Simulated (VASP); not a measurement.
Crystal: PtS2.

```
Pt S
1.0
     3.57659    0.00000    0.00000
    -1.78830    3.09742    0.00000
     0.00000    0.00000    6.82150
Pt S
1 2
Direct
  0.00000 0.00000 0.00000
  0.33333 0.66667 0.18895
  0.66667 0.33333 0.81105
```

| Item | Value |
| --- | --- |
| Program | VASP 6.6.1 |
| Task | relaxation of the atoms |
| Functional | PBE |
| Potentials or basis | VASP PAW PBE potentials, release 64 (Pt, S) |
| Cutoff | 520 eV |
| k mesh | 9 × 9 × 4 |
| Occupations | gaussian, width 0.05 eV |
| Spin | no spin polarisation |

At the start: pressure -3.6 GPa; volume 25.19 Å³/atom.

Task: How do energy, volume and symmetry change on relaxing?

Result: Over 3 steps the energy falls by 16.4 meV/atom at a fixed cell; space group P-3m1 (No. 164, to 0.1 Å) before and after.

The path:
```csv
step,energy change (eV),largest force (eV/Å),pressure (GPa)
1,0.0000,0.7533,-3.60
2,-0.0398,0.3364,-1.73
3,-0.0493,0.0055,-0.24
```

Final structure:
```
Pt S
1.0
     3.57659    0.00000    0.00000
    -1.78830    3.09742    0.00000
     0.00000    0.00000    6.82150
Pt S
1 2
Direct
  0.00000 0.00000 0.00000
  0.33333 0.66667 0.17961
  0.66667 0.33333 0.82039
```

Caveat: this functional lacks dispersion, which binds layers or chains, so the pressure and a relaxed spacing across them are unreliable.

Run time: the PBE relaxation behind this (3 atoms in its input) needed 2.8 min on one MPI rank of Intel Xeon 8481C. Launch command: `mpirun -np 1 vasp_std > vasp.out`. The host was shared with other jobs.
